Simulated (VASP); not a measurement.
# La3Pb (P1) in VASP: notebook, part 2 of 2

VASP 6.6.1.

### Step 3. Single point, LDA

This run uses another cell than the first one, of 32.64 Å³/atom.

Input file INCAR:

```
SYSTEM = La3Pb
PREC = Accurate
ENCUT = 520
EDIFF = 1E-6
ISMEAR = 1
SIGMA = 0.1
LREAL = .FALSE.
LASPH = .TRUE.
NELM = 80
ALGO = Normal
ISIF = 2
LWAVE = .FALSE.
LCHARG = .FALSE.
GGA = CA
NBANDS = 32
```

Input file KPOINTS:

```
regular mesh
0
G
  3 3 3
  0 0 0
```

Input file POSCAR:

```
La3Pb
1.0
    5.1089100000      0.0397200000     -0.0183800000
    0.0397200000      5.0481200000      0.1118100000
   -0.0183800000      0.1118100000      5.0654100000
La Pb
3 1
Direct
    0.4762900000      0.5307600000      0.9932300000
    0.5172000000      0.9992900000      0.4976500000
    0.0268500000      0.4918600000      0.5118100000
    0.9739500000      0.0021900000      0.0210400000
```

Potentials or basis: VASP PAW LDA potentials, release 64 (La, Pb_d).

Command:

```console
$ cat potpaw_LDA.64/La/POTCAR potpaw_LDA.64/Pb_d/POTCAR > POTCAR
$ mpirun -np 1 vasp_std > vasp.out
```

OUTCAR:

```text
SYSTEM = La3Pb
   PREC = Accurate
   ENCUT = 520
   EDIFF = 1E-6
   ISMEAR = 1
   LREAL = .FALSE.
   LASPH = .TRUE.
   NELM = 80
   ISIF = 2
   GGA = CA

 ion  position               nearest neighbor table
   1  0.476  0.531  0.993-   3 3.35   2 3.38   4 3.48   3 3.50   4 3.52   2 3.57   2 3.63   4 3.65
                             4 3.73
   2  0.517  0.999  0.498-   4 3.37   1 3.38   3 3.51   4 3.52   1 3.57   3 3.61   3 3.62   1 3.63
                             3 3.63   4 3.67   4 3.85
   3  0.027  0.492  0.512-   1 3.35   1 3.50   2 3.51   4 3.51   4 3.51   4 3.60   2 3.61   2 3.62
                             2 3.63   4 3.73
   4  0.974  0.002  0.021-   2 3.37   1 3.48   3 3.51   3 3.51   1 3.52   2 3.52   3 3.60   1 3.65
                             2 3.67   1 3.73   3 3.73   2 3.85

  LATTYP: Found a triclinic cell.
 ALAT       =     5.0666771921
 B/A-ratio  =     1.4251449279
 C/A-ratio  =     1.7649761193
 COS(alpha) =     0.0045998634
 COS(beta)  =     0.5874918424
 COS(gamma) =     0.7066730968

  Lattice vectors:

 A1 = (   0.0183800000,  -0.1118100000,  -5.0654100000)
 A2 = (   5.1272900000,  -0.0720900000,  -5.0837900000)
[... 169 lines left out ...]

 E-fermi :   8.3153     XC(G=0): -10.2492

 val. band max:        8.3100466155   @ k =   0.0000   0.0000   0.0000
 cond. band min:       8.3229228967   @ k =  -0.0000  -0.3333   0.3333
 fundamental gap:      0.0128762812
 Fermi energy:         8.3153482424

 k-point     1 :       0.0000    0.0000    0.0000
  band No.  band energies     occupation
      1     -24.4996      2.00000
      2     -24.1597      2.00000
      3     -24.1475      2.00000
      4      -8.9171      2.00000
      5      -8.8178      2.00000
      6      -8.6892      2.00000
[... 479 lines left out ...]
     31       9.8625     -0.00000
     32       9.8990     -0.00000

------------------------ aborting loop because EDIFF is reached ----------------------------------------

  FORCE on cell =-STRESS in cart. coord.  units (eV):
  Direction    XX          YY          ZZ          XY          YZ          ZX
  --------------------------------------------------------------------------------------
  -------------------------------------------------------------------------------------
  Total       -2.3781221     -2.4212528     -2.2036254     -0.1925264     -0.4735559     -0.1142784
  in kB      -29.1821566    -29.7114174    -27.0408907     -2.3625087     -5.8110488     -1.4023210
  external PRESSURE =     -28.6448216 kB  Pullay stress =       0.0000000 kB

 VOLUME and BASIS-vectors are now :
 -----------------------------------------------------------------------------
  energy-cutoff  :      520.00
  volume of cell :      130.57
      direct lattice vectors                 reciprocal lattice vectors
     5.108910000  0.039720000 -0.018380000     0.195751250 -0.001556718  0.000744651
     0.039720000  5.048120000  0.111810000    -0.001556718  0.198202822 -0.004380627
    -0.018380000  0.111810000  5.065410000     0.000744651 -0.004380627  0.197516782

 POSITION                                       TOTAL-FORCE (eV/Angst)
 -----------------------------------------------------------------------------------
      2.43615      2.80931      5.08171         0.323673     -0.342941      0.206917
      2.67287      5.12072      2.62303        -0.105217      0.183066      0.065558
      0.14730      2.54126      2.64703        -0.514022      0.063861     -0.083958
      4.97552      0.05209      0.08892         0.295566      0.096013     -0.188518
 -----------------------------------------------------------------------------------
    total drift:                               -0.000630     -0.000123      0.000353

  FREE ENERGIE OF THE ION-ELECTRON SYSTEM (eV)
  ---------------------------------------------------
  free  energy   TOTEN  =       -22.3077503916 eV

  energy  without entropy=      -22.2941071309  energy(sigma->0) =      -22.30320264
```

OSZICAR:

```text
N       E                     dE             d eps       ncg     rms          rms(c)
DAV:   1     0.594798098299E+03    0.59480E+03   -0.16598E+04   896   0.210E+03
DAV:   2     0.111665315406E+03   -0.48313E+03   -0.46744E+03  1280   0.405E+02
DAV:   3    -0.524977332884E+01   -0.11692E+03   -0.11380E+03  1352   0.248E+02
DAV:   4    -0.203514314937E+02   -0.15102E+02   -0.14318E+02  1680   0.901E+01
DAV:   5    -0.223396668512E+02   -0.19882E+01   -0.19069E+01  1784   0.297E+01    0.535E+00
DAV:   6    -0.222846646345E+02    0.55002E-01   -0.40084E+00  1624   0.160E+01    0.254E+00
DAV:   7    -0.223047130507E+02   -0.20048E-01   -0.73742E-01  1792   0.746E+00    0.112E+00
DAV:   8    -0.223051983674E+02   -0.48532E-03   -0.14232E-01  1792   0.265E+00    0.340E-01
DAV:   9    -0.223070405888E+02   -0.18422E-02   -0.32068E-02  1792   0.133E+00    0.184E-01
DAV:  10    -0.223075516522E+02   -0.51106E-03   -0.71206E-03  1792   0.611E-01    0.788E-02
DAV:  11    -0.223077021480E+02   -0.15050E-03   -0.15967E-03  1792   0.297E-01    0.145E-02
DAV:  12    -0.223077394557E+02   -0.37308E-04   -0.42182E-04  1784   0.140E-01    0.103E-02
DAV:  13    -0.223077479783E+02   -0.85226E-05   -0.92366E-05  1520   0.652E-02    0.356E-03
DAV:  14    -0.223077498434E+02   -0.18651E-05   -0.19851E-05  1192   0.317E-02    0.109E-03
DAV:  15    -0.223077503916E+02   -0.54815E-06   -0.52231E-06  1120   0.171E-02
   1 F= -.22307750E+02 E0= -.22303203E+02  d E =-.136433E-01
```

stdout:

```text
POSCAR found type information on POSCAR LaPb
 POSCAR found :  2 types and       4 ions
 scaLAPACK will be used
 LDA part: xc-table for (Slater(with rela. corr.)+CA(PZ))
 , standard interpolation
 POSCAR, INCAR and KPOINTS ok, starting setup
 FFT: planning ... GRIDC
 FFT: planning ... GRID_SOFT
 FFT: planning ... GRID
 WAVECAR not read
 entering main loop
```

Run time: 61 s. Hardware: 1 thread of Intel Xeon Platinum 8375C at 2.90GHz (Ice Lake), shared host; peak memory 0.23 GiB.

Results:

```yaml
Free_energy: -22.3078 eV
Pressure: -2.9 GPa
Largest_force: 0.525 eV/Å
Band_gap_on_the_k_mesh: zero (an odd number of electrons rules out a gap without spin polarisation)
```

Forces on the atoms (eV/Å):
```
La   0.324 -0.343  0.207
La  -0.105  0.183  0.066
La  -0.514  0.064 -0.084
Pb   0.296  0.096 -0.189
```

Caveat: the k points lie up to 0.42 Å⁻¹ apart, too coarse for converged energies and pressures of a metal; spin-orbit coupling is left out, which moves the levels of the heavy elements.

### Step 4. Single point, LDA

This run uses another cell than the first one, of 32.64 Å³/atom.

Input file INCAR:

```
SYSTEM = La3Pb
PREC = Accurate ; ENCUT = 520
EDIFF = 1E-7 ; ISMEAR = 1
SIGMA = 0.1 ; LREAL = .False.
LASPH = .True. ; NELM = 60
ALGO = Normal ; ISIF = 2
LWAVE = .False. ; LCHARG = .True.
LELF = .True. ; LVHAR = .True.
NBANDS = 32
```

Input file KPOINTS:

```
Automatic mesh
0
Gamma
  3 3 3
  0 0 0
```

Changes to POSCAR since step 3:

```diff
@@ -8,3 +8,3 @@
 Direct
-    0.4762900000      0.5307600000      0.9932300000
+    0.4770730050      0.5307537731      0.9932329786
     0.5172000000      0.9992900000      0.4976500000
```

Command:

```console
$ cat potpaw_LDA.64/La/POTCAR potpaw_LDA.64/Pb_d/POTCAR > POTCAR
$ mpirun -np 1 vasp_std > vasp.out
```

It took 66 s on 1 thread of Intel Xeon Platinum 8375C at 2.90GHz (Ice Lake), shared host; peak memory 0.23 GiB.

It converged, with:

| Item | Value |
| --- | --- |
| Free energy | -22.3090 eV |
| Pressure | -2.9 GPa |
| Largest force | 0.523 eV/Å |
| Band gap on the k mesh | zero (an odd number of electrons rules out a gap without spin polarisation) |

Forces on the atoms (eV/Å):
```
La   0.318 -0.343  0.209
La  -0.106  0.182  0.065
La  -0.512  0.067 -0.085
Pb   0.300  0.095 -0.189
```

Stress tensor (GPa, compression positive):
```
-2.91 -0.23 -0.14
-0.23 -2.97 -0.58
-0.14 -0.58 -2.70
```

Levels at points of the mesh, in eV from the Fermi level:
```csv
k point,band 20,band 21,band 22,band 23,band 24,band 25,band 26,band 27
"(0.00, 0.00, 0.00)",-1.19,-1.09,-1.00,-0.98,-0.85,0.00,0.05,0.22
```

Caveat: the k points lie up to 0.42 Å⁻¹ apart, too coarse for converged energies and pressures of a metal; spin-orbit coupling is left out, which moves the levels of the heavy elements.
